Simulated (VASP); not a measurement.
A run of VASP 6.6.1:

Contents of INCAR:

```
SYSTEM = TiB18N18
PREC     = Accurate       ! precision mode
ENCUT    = 520            ! plane-wave cutoff, eV
EDIFF    = 1E-6           ! SCF threshold, eV
ISMEAR   = -1             ! smearing method
SIGMA    = 0.01           ! smearing width, eV
LREAL    = Auto         
LASPH    = .True.         ! aspherical terms in the spheres
NELM     = 120            ! most SCF steps
ALGO     = Normal         ! electronic algorithm
ISIF     = 2              ! what is computed and relaxed
LWAVE    = .False.        ! write WAVECAR
LCHARG   = .False.        ! write CHGCAR
GGA      = PE             ! functional
NBANDS   = 102            ! bands
NELECT   = 154.0        
GGA_COMPAT= .False.
```

Contents of KPOINTS:

```
Automatic mesh
0
Gamma
  1 1 1
  0 0 0
```

File POSCAR:

```
TiB18N18
1.0
    7.4650312800      0.0000000000      0.0000000000
   -3.7325156400      6.4649067300      0.0000000000
    0.0000000000      0.0000000000      6.4954828800
B N Ti
18 18 1
Direct
    0.1125579814      0.2218090778      0.2333190662
    0.2217782857      0.1119247392      0.7665758023
    0.1125263084      0.5553976492      0.2342681873
    0.2187718664      0.4436063999      0.7538806722
    0.1155737686      0.8901347290      0.2462158749
    0.2218335775      0.7783572463      0.7657556939
    0.4442473812      0.2188059409      0.2460380590
    0.5553492373      0.1118729210      0.7655800334
    0.4402199800      0.5523510468      0.2168163670
    0.5523033046      0.4395551427      0.7826671387
    0.4442795931      0.8901042568      0.2459515373
    0.5523596372      0.7813336234      0.7791356075
    0.7790108783      0.2218615148      0.2343157588
    0.8901023134      0.1149339087      0.7537507358
    0.7820035265      0.5523997714      0.2208782667
    0.8900717756      0.4436390376      0.7540139956
    0.7820410602      0.8941545859      0.2173746011
    0.8941250538      0.7813846682      0.7829958286
    0.1108237536      0.2228858142      0.7520664884
    0.2235248628      0.1108603774      0.2478423898
    0.1108030017      0.5563724506      0.7517818290
    0.2219622396      0.4432879111      0.2268551896
    0.1123824051      0.8904504335      0.7730621561
    0.2235506641      0.7773785779      0.2482797707
    0.4432288103      0.2212813053      0.7727517865
    0.5570158064      0.1108390314      0.2482204987
    0.4458071415      0.5570541309      0.7675406266
    0.5576898733      0.4458291698      0.2323075940
    0.4431525257      0.8905440156      0.7704389485
    0.5577463733      0.7765985202      0.2315318242
    0.7773418306      0.2229083976      0.7516455805
    0.8911087348      0.1124291549      0.2271461610
    0.7765911656      0.5571272952      0.7684196991
    0.8912111530      0.4431890698      0.2295689216
    0.7766667886      0.8879051531      0.7674060716
    0.8885365069      0.7766689002      0.2326863188
    0.6670176896      0.6667277936      0.4999771472
```

Potentials or basis: VASP PAW PBE potentials, release 64 (B, N, Ti_sv).

Run with:

```console
$ cat potpaw_PBE.64/B/POTCAR potpaw_PBE.64/N/POTCAR potpaw_PBE.64/Ti_sv/POTCAR > POTCAR
$ mpirun -np 1 vasp_gam > vasp.out
```

Hardware: 1 thread of Intel(R) Xeon(R) 6975P-C (Granite Rapids), on a shared host.

Q: How long does it take, and how much memory?

A: It took 69 s on 1 thread of Intel(R) Xeon(R) 6975P-C (Granite Rapids), with other jobs on the host, peak memory 0.36 GiB. Counts: scf iterations 29, k points 1.
